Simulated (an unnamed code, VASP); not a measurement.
## One calculation of CsGd2, two programs

```xyz
3
Lattice="0.0000 3.8102 3.8102 3.8102 0.0000 3.8102 3.8102 3.8102 0.0000" Properties=species:S:1:pos:R:3 pbc="T T T"
Cs    3.8102    3.8102    3.8102
Gd    1.9051    1.9051    1.9051
Gd    5.7153    5.7153    5.7153
```

Alike in both runs: task single point; functional PBE; k mesh 4 × 4 × 4; occupations gaussian, width 0.1 eV; collinear spin.

|  | VASP | unnamed code |
| --- | --- | --- |
| version | VASP 6.6.1 | unnamed code |
| potentials or method | VASP PAW PBE potentials, release 64 (Cs_sv, Gd) | scalar-relativistic, plane waves, PAW |
| plane-wave cutoff (eV) | 690 | 420 |
| valence electrons in the cell | 45 | 45 |

|  | VASP | unnamed code | unnamed code less VASP |
| --- | --- | --- | --- |
| gap on the k mesh at the Fermi level (eV) | none | none | - |
| pressure (GPa) | 2.5 | 2.4 | -0.15 |
| net moment per atom (μB) | 4.85 | 4.85 | 0.000 |
| size of the moment on the site where the two differ most (μB) | 6.82 | 7.05 | +0.224 |

Site moments also hang on the region over which each program counts them. A gap of «none» marks a metal or a gap that the smearing closes. The functional is the same, so the differences come from potentials, cutoffs and numerics.

Neither program's run includes spin-orbit coupling.

How long it took:

- unnamed code: 6.4 s of wall time on 1 thread of an AMD EPYC 7R43 (Zen 3), started by `dft run input.yaml --threads 1 --pin off --max-ram 2560MiB --backend cpu --events-out ev --progress --plain --runs-dir out`.

Each time is that of a single run on a shared host, so it is rough. A run may also have computed things that aren't shown. The unnamed code was a development build. These times show the scale of the cost.
